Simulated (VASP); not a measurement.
CrTeSe: single point with PBE

System: CrTeSe, a slab with vacuum.

```xyz
3
Lattice="3.3672 0.0000 0.0000 -1.6836 2.9161 0.0000 0.0000 0.0000 30.2706" Properties=species:S:1:pos:R:3 pbc="T T T"
Cr    0.0000    0.0000    9.1144
Se    0.0000    1.9441   10.5599
Te    1.6836    0.9720    7.3257
```

```json
{
  "Program": "VASP 6.6.1",
  "Task": "single point",
  "Functional": "PBE",
  "Potentials or basis": "VASP PAW PBE potentials, release 64 (Cr_pv, Se, Te)",
  "Cutoff": "400 eV",
  "k mesh": "6 × 6 × 1",
  "Occupations": "fermi-dirac, width 0.02 eV",
  "Spin": "non-collinear spin, zero start, spin-orbit coupling",
  "Starting moments": "[[0.0, 0.0, 0.0], [0.0, 0.0, 0.0], [0.0, 0.0, 0.0]] μB"
}
```

```
Largest force                                         : 0.267 eV/Å
Net moment                                            : 0.00 μB per cell
Valence electrons inside the program's atomic spheres : Cr 10.82; Se 3.85; Te 3.40
```

Forces on the atoms (eV/Å):
```
Cr   0.000  0.000 -0.015
Se   0.000  0.000  0.267
Te   0.000  0.000 -0.252
```

Moments on the atoms (μB; x, y, z):
```
Cr  0.00 0.00 0.00
Se  0.00 0.00 0.00
Te  0.00 0.00 0.00
```

Wall time 5.7 min on 1 thread of Intel(R) Xeon(R) Platinum 8375C CPU @ 2.90GHz (Ice Lake), on a shared host, peak memory 0.86 GiB.
